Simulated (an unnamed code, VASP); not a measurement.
## ZrB2 in VASP and in the unnamed code

INCAR

```
SYSTEM = ZrB2
ALGO = Normal ; EDIFF = 1E-8
ENCUT = 520 ; ISIF = 2
ISMEAR = -1 ; LASPH = .TRUE.
LCHARG = .FALSE. ; LEFG = .TRUE.
LREAL = .FALSE. ; LWAVE = .FALSE.
NBANDS = 16 ; NELM = 60
PREC = Accurate ; SIGMA = 0.03
```

File KPOINTS:

```
k-points
0
G
  13 13 10
  0 0 0
```

The input POSCAR:

```
ZrB2
1.0
    3.1649998255     -0.0158249991     -0.0158249991
   -1.5962047641      2.7488827515     -0.0057923517
   -0.0176000000     -0.0176000000      3.5200000000
Zr B
1 2
Direct
    0.0000000000      0.0000000000      0.0000000000
    0.3333333333      0.6666666667      0.5000000000
    0.6666666667      0.3333333333      0.5000000000
```

Input for the unnamed code:

```yaml
crystal:
  lattice:
    - [3.1649998255, -0.0158249991, -0.0158249991]
    - [-1.5962047641, 2.7488827515, -0.0057923517]
    - [-0.0176, -0.0176, 3.52]
  atoms:
    - { symbol: Zr, position: [0.0, 0.0, 0.0] }
    - { symbol: B, position: [0.3333333333, 0.6666666667, 0.5] }
    - { symbol: B, position: [0.6666666667, 0.3333333333, 0.5] }
kpoints:
  mp_grid: { grid: [13, 13, 10] }
scf:
  occupations: { method: fermi_dirac, width: 0.03 }
hamiltonian:
  xc: lda
  pseudopotentials: { kind: paw }
output:
  forces: true
  stress: true
  eigenvalues: true
  efg: { contact_densities: true }
```

Change from the starting cell: equal xy, yz and zx shear strains of -1 %, PAW files.

Alike in both runs: task electric field gradients; functional LDA; k mesh 13 × 13 × 10; occupations fermi-dirac, width 0.03 eV; no spin polarisation.

|  | VASP | unnamed code |
| --- | --- | --- |
| version | VASP 6.6.1 | unnamed code |
| potentials or method | VASP PAW LDA potentials, release 64 (Zr_sv, B) | PAW with the unnamed code's default frozen-core files, scalar-relativistic |
| plane-wave cutoff (eV) | 520 | 420 |
| valence electrons in the cell | 18 | 18 |

```csv
,VASP,unnamed code,unnamed code less VASP
pressure (GPa),-6.7,-7.2,-0.45
"traceless stress, the component that is largest in VASP (GPa)",2.58,2.58,-0.002
rms of the force components (eV/Å),0.010,0.010,-0.0002
size of Vzz on the site where it differs most (V/Å²),47.7,49.9,+2.23
```

LDA's correlation is that of Perdew and Zunger in VASP and of Perdew and Wang (1992) in the unnamed code. Atom by atom the forces differ by 0.000 eV/Å (rms over components).

Time and hardware:

- unnamed code: 16 s of wall time on 1 thread of an Arm Neoverse V2, started by `dft run input.yaml --threads 1 --pin off --max-ram 4096MiB --backend cpu --events-out ev --progress --plain --runs-dir out`.

Each run was timed once on a host shared with other jobs, which can slow it. A time includes anything else that the run computed. The unnamed code was a development build. These times show the scale of the cost.
